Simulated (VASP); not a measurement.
Wanted: the native input for a VASP 6.6.1 run.

```yaml
Task: single point
Functional: PBE
Potentials_or_basis: VASP PAW PBE potentials, release 64 (Mg, N, Cl)
Cutoff: 520 eV
k_mesh: 9 × 9 × 9
Occupations: gaussian, width 0.05 eV
Spin: no spin polarisation
Dipole_correction: no
Further_INCAR_settings: ALGO = Normal; EDIFF = 1e-07; NBANDS = 16
```

The structure of Mg2NCl lies in POSCAR:

```
Mg2NCl
1.0
    1.6606666161      0.9587863178      6.0029770000
   -1.6606666161      0.9587863178      6.0029770000
    0.0000000000     -1.9175726357      6.0029770000
Mg N Cl
2 1 1
Direct
    0.2228150000      0.2228150000      0.2228150000
    0.7771850000      0.7771850000      0.7771850000
    0.5000000000      0.5000000000      0.5000000000
   -0.0421806378      0.0120929750      0.0120929750
```

This cell differs from its parent crystal: all Cl atoms moved +0.150 Å, as atom 4 towards its neighbour atom 1 (Mg) at 2.764 Å.

These files were run (other wordings do the same):

INCAR

```
ALGO     = Normal         # electronic algorithm
EDIFF    = 1E-7           # SCF threshold, eV
ENCUT    = 520            # plane-wave cutoff, eV
GGA      = PE             # functional
ISIF     = 2              # what is computed and relaxed
ISMEAR   = 0              # smearing method
LASPH    = T              # aspherical terms in the spheres
LCHARG   = F              # write CHGCAR
LREAL    = F              # projectors in reciprocal space
LWAVE    = F              # write WAVECAR
NBANDS   = 16             # bands
NELM     = 100            # most SCF steps
PREC     = Accurate       # precision mode
SIGMA    = 0.05           # smearing width, eV
```

KPOINTS

```
k-points
0
Gamma
  9 9 9
```

Potentials or basis: VASP PAW PBE potentials, release 64 (Mg, N, Cl).

Run with:

```console
$ cat potpaw_PBE.64/Mg/POTCAR potpaw_PBE.64/N/POTCAR potpaw_PBE.64/Cl/POTCAR > POTCAR
$ mpirun -np 1 vasp_std > vasp.out
```

It gave:

```
Pressure               : -0.1 GPa
Largest force          : 0.359 eV/Å
Band gap on the k mesh : 2.19 eV, direct
```

Caveat: the cell differs from its parent crystal (all Cl atoms moved +0.150 Å, as atom 4 towards its neighbour atom 1 (Mg) at 2.764 Å).

It took 10 min on 1 thread of Intel(R) Xeon(R) Platinum 8488C (Sapphire Rapids) (shared host), peak memory 0.46 GiB.
